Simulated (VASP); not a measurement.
Input of a VASP 6.6.1 run:

Contents of INCAR:

```
SYSTEM = SiNi3
ALGO = Normal
EDIFF = 1E-6
ENCUT = 600
GGA = PE
GGA_COMPAT = .FALSE.
ISIF = 2
ISMEAR = -1
ISPIN = 2
LASPH = .TRUE.
LCHARG = .FALSE.
LDAU = .TRUE.
LDAUJ = 0 0
LDAUL = 2 -1
LDAUPRINT = 1
LDAUTYPE = 2
LDAUU = 1.17 0
LMAXMIX = 4
LORBIT = 11
LREAL = .FALSE.
LWAVE = .FALSE.
MAGMOM = 0 0 0 0 0 0 0 0
NBANDS = 48
NELM = 200
PREC = Accurate
SIGMA = 0.1
```

KPOINTS

```
k-points
0
G
  4 4 5
  0 0 0
```

The input POSCAR:

```
SiNi3
1.0
   -3.6048095700     -3.6048095700      0.0000000000
   -3.6048095700      3.6048095700      0.0000000000
    0.0000000000      0.0000000000     -3.6048095700
Ni Si
6 2
Direct
    0.7500000000      0.2500000000      0.5000000000
    0.2500000000      0.7500000000      0.5000000000
    0.7500000000      0.7500000000      0.5000000000
    0.2500000000      0.2500000000      0.5000000000
    0.0000000000      0.5000000000      0.0000000000
    0.5000000000      0.0000000000      0.0000000000
    0.0000000000      0.0000000000      0.0000000000
    0.5000000000      0.5000000000      0.0000000000
```

Potentials or basis: VASP PAW PBE potentials, release 64 (Ni, Si).

Launch:

```bash
$ cat potpaw_PBE.64/Ni/POTCAR potpaw_PBE.64/Si/POTCAR > POTCAR
$ mpirun -np 1 vasp_std > vasp.out
```

Estimate the net moment.

0.00 μB per cell.

Predict the pressure.

-16.2 GPa.

Estimate the band gap on the k mesh.

zero (filled and empty bands overlap).

Eigenvalues of the final occupation matrices:
```csv
site,spin,trace,eigenvalues
site 1 d,1,4.22,0.81 0.82 0.84 0.86 0.89
site 1 d,2,4.22,0.81 0.82 0.84 0.86 0.89
site 2 d,1,4.22,0.81 0.82 0.84 0.86 0.89
site 2 d,2,4.22,0.81 0.82 0.84 0.86 0.89
site 3 d,1,4.22,0.81 0.82 0.84 0.86 0.89
site 3 d,2,4.22,0.81 0.82 0.84 0.86 0.89
site 4 d,1,4.22,0.81 0.82 0.84 0.86 0.89
site 4 d,2,4.22,0.81 0.82 0.84 0.86 0.89
site 5 d,1,4.22,0.82 0.82 0.84 0.86 0.89
site 5 d,2,4.22,0.82 0.82 0.84 0.86 0.89
site 6 d,1,4.22,0.82 0.82 0.84 0.86 0.89
site 6 d,2,4.22,0.82 0.82 0.84 0.86 0.89
```

Caveat: the cell stands under tension; no moment was typed at the start, so none could form; the U is typed as a test and isn't derived for this compound.

The PBE+U single point behind this (8 atoms in its input) took 4.2 min on one MPI rank of virtual AMD Turin. The host was shared, so the time is rough.
